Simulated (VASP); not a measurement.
# InAs in VASP: notebook, part 2 of 2

VASP 6.6.1.

### 3 Single point, PBE+D3(BJ) (layers slid over each other)

File INCAR:

```
PREC = Accurate
ENCUT = 400
EDIFF = 1E-6
ISMEAR = 0
SIGMA = 0.05
LREAL = F
LASPH = T
NELM = 120
ALGO = Normal
ISIF = 2
LWAVE = F
LCHARG = F
LDIPOL = T
IDIPOL = 3
DIPOL = 0.5 0.5 0.382
GGA = PE
IVDW = 12
NBANDS = 26
GGA_COMPAT = F
NELMDL = -8
```

File KPOINTS:

```
Automatic mesh
0
Gamma
  6 6 1
```

File POSCAR:

```
InAs
1.0
    4.3353545871      0.0000000000      0.0000000000
   -2.1676772936      3.7545272069      0.0000000000
    0.0000000000      0.0000000000     18.8390631830
In As
2 2
Direct
    0.3333333333      0.6666666667      0.2744049182
    0.6666666667      1.3333333333      0.5249232983
    0.6666666667      0.3333333333      0.2388653807
    1.0000000000      1.0000000000      0.4893837609
```

Potentials or basis: VASP PAW PBE potentials, release 64 (In_d, As).

Started as:

```bash
$ cat potpaw_PBE.64/In_d/POTCAR potpaw_PBE.64/As/POTCAR > POTCAR
$ mpirun -np 1 vasp_std > vasp.out
```

OUTCAR:

```text
PREC = Accurate
   ENCUT = 400
   EDIFF = 1E-6
   ISMEAR = 0
   LREAL = F
   LASPH = T
   NELM = 120
   ISIF = 2
   GGA = PE
   IVDW = 12
   NELMDL = -8
 IVDW          = 12

 ion  position               nearest neighbor table
   1  0.333  0.667  0.274-   3 2.59   3 2.59   3 2.59
   2  0.667  0.333  0.525-   4 2.59   4 2.59   4 2.59
   3  0.667  0.333  0.239-   1 2.59   1 2.59   1 2.59
   4  0.000  0.000  0.489-   2 2.59   2 2.59   2 2.59

  LATTYP: Found a hexagonal cell.
 ALAT       =     4.3353545871
 C/A-ratio  =     4.3454492140

  Lattice vectors:

 A1 = (   4.3353545871,   0.0000000000,   0.0000000000)
 A2 = (  -2.1676772936,   3.7545272069,   0.0000000000)
 A3 = (   0.0000000000,   0.0000000000,  18.8390631830)

Analysis of symmetry for initial positions (statically):
=====================================================================
 Subroutine PRICEL returns:
 Original cell was already a primitive cell.

 Routine SETGRP: Setting up the symmetry group for a
 hexagonal supercell.

 Subroutine GETGRP returns: Found  6 space group operations
 (whereof  6 operations were pure point group operations)
 out of a pool of 24 trial point group operations.

The static configuration has the point symmetry C_3v.

Analysis of symmetry for dynamics (positions and initial velocities):
=====================================================================
 Subroutine PRICEL returns:
 Original cell was already a primitive cell.

 Routine SETGRP: Setting up the symmetry group for a
 hexagonal supercell.

 Subroutine GETGRP returns: Found  6 space group operations
 (whereof  6 operations were pure point group operations)
 out of a pool of 24 trial point group operations.

The dynamic configuration has the point symmetry C_3v.

 Subroutine INISYM returns: Found  6 space group operations
 (whereof  6 operations are pure point group operations),
 and found     1 'primitive' translations

[... 105 lines left out ...]
   GGA     = PE    functional components
   LHFCALC =     F    Hartree Fock is set to
   AEXX    =    0.0000 exact exchange contribution
   IVDW    =    12    specifies the selected vdW correction
   LEPSILON=     F    determine dielectric tensor
   LRPA    =     F    only Hartree local field effects (RPA)
 non-spin polarized calculation
 Gauss-broadening in eV      SIGMA  =   0.05
  energy-cutoff  :      400.00
  volume of cell :      306.65
 maximum number of plane-waves:      5613
   NGX = 15   NGY = 15   NGZ = 61

 number of electron      35.9999997 magnetization

 dipolmoment           0.000000      0.000000     -0.153096 electrons x Angstroem

 Free energy of the ion-electron system (eV)
  ---------------------------------------------------
  ext. energy  EPLUGINS =         0.00000000
  ---------------------------------------------------
  free energy    TOTEN  =       -13.83919360 eV

  energy without entropy =      -13.83880846  energy(sigma->0) =      -13.83900103

 E-fermi :  -1.2977     XC(G=0):  -4.2082

 val. band max:       -1.3691431787   @ k =   0.0000   0.0000   0.0000
 cond. band min:      -1.2371905149   @ k =   0.0000   0.0000   0.0000
 fundamental gap:      0.1319526638
 Fermi energy:        -1.2977238933

 k-point     1 :       0.0000    0.0000    0.0000
  band No.  band energies     occupation
      1     -16.2110      2.00000
      2     -16.0975      2.00000
      3     -16.0975      2.00000
      4     -16.0119      2.00000
      5     -16.0119      2.00000
      6     -15.4555      2.00000
[... 192 lines left out ...]
     25       4.4704      0.00000
     26       4.7634      0.00000

------------------------ aborting loop because EDIFF is reached ----------------------------------------

 vacuum level on the upper side and lower side of the slab       (xc-potential included)        -0.839         0.808

 Edisp (eV)   -0.69947

 E8    (eV) :    -0.3322

  FORCE on cell =-STRESS in cart. coord.  units (eV):
  Direction    XX          YY          ZZ          XY          YZ          ZX
  --------------------------------------------------------------------------------------
  -------------------------------------------------------------------------------------
  Total      -0.06671    -0.06671    -0.65430     0.00000     0.00000     0.00000
  in kB      -0.34852    -0.34852    -3.41859     0.00000     0.00000     0.00000
  external pressure =       -1.37 kB  Pullay stress =        0.00 kB

 VOLUME and BASIS-vectors are now :
 -----------------------------------------------------------------------------
  energy-cutoff  :      400.00
  volume of cell :      306.65
      direct lattice vectors                 reciprocal lattice vectors
     4.335354587  0.000000000  0.000000000     0.230661640  0.133172560  0.000000000
    -2.167677294  3.754527207  0.000000000     0.000000000  0.266345120  0.000000000
     0.000000000  0.000000000 18.839063183     0.000000000  0.000000000  0.053081196

 POSITION                                       TOTAL-FORCE (eV/Angst)
 -----------------------------------------------------------------------------------
     -0.00000      2.50302      5.16953         0.000000     -0.000000      0.123836
      2.16768      1.25151      9.88906         0.000000      0.000000     -0.037984
      2.16768      1.25151      4.50000        -0.000000     -0.000000      0.017316
      0.00000      0.00000      9.21953        -0.000000      0.000000     -0.103167
 -----------------------------------------------------------------------------------
    total drift:                                0.000002     -0.000001     -0.002342

  FREE ENERGIE OF THE ION-ELECTRON SYSTEM (eV)
  ---------------------------------------------------
  free  energy   TOTEN  =       -14.5386613139 eV

  energy  without entropy=      -14.5382761779  energy(sigma->0) =      -14.53846875

 vacuum level on the upper side and lower side of the slab         2.356         4.077
```

stdout:

```text
POSCAR found type information on POSCAR InAs
 POSCAR found :  2 types and       4 ions
 scaLAPACK will be used
 LDA part: xc-table for (Slater+PW92), standard interpolation
 POSCAR, INCAR and KPOINTS ok, starting setup
 FFT: planning ... GRIDC
 FFT: planning ... GRID_SOFT
 FFT: planning ... GRID
 WAVECAR not read
 entering main loop
```

It took 46 s on 1 thread of Intel Xeon 8481C, shared host; peak memory 0.31 GiB.

Results:

* Free energy: -14.5387 eV
* Largest force: 0.124 eV/Å
* Band gap on the k mesh: 0.13 eV
* Dispersion energy per atom: -0.175 eV

Forces in eV/Å, atoms in the order of the input:
```
In   0.000  0.000  0.124
In   0.000  0.000 -0.038
As   0.000  0.000  0.017
As   0.000  0.000 -0.103
```

Levels at points of the mesh, in eV from the valence-band top:
```
           k point  band 14  band 15  band 16  band 17  band 18  band 19  band 20  band 21  band 22  band 23
(0.00, 0.00, 0.00)    -2.22    -0.76    -0.76     0.00     0.00     0.13     0.85     2.42     3.87     4.21
(0.50, 0.00, 0.00)    -5.01    -2.00    -1.27    -1.23    -0.47     0.83     1.78     1.99     2.83     4.95
```

Caveat: the cell differs from its parent crystal (layers slid over each other); semilocal functionals underestimate gaps, and a narrow one can read as zero; spin-orbit coupling is left out, which moves the levels of the heavy elements.
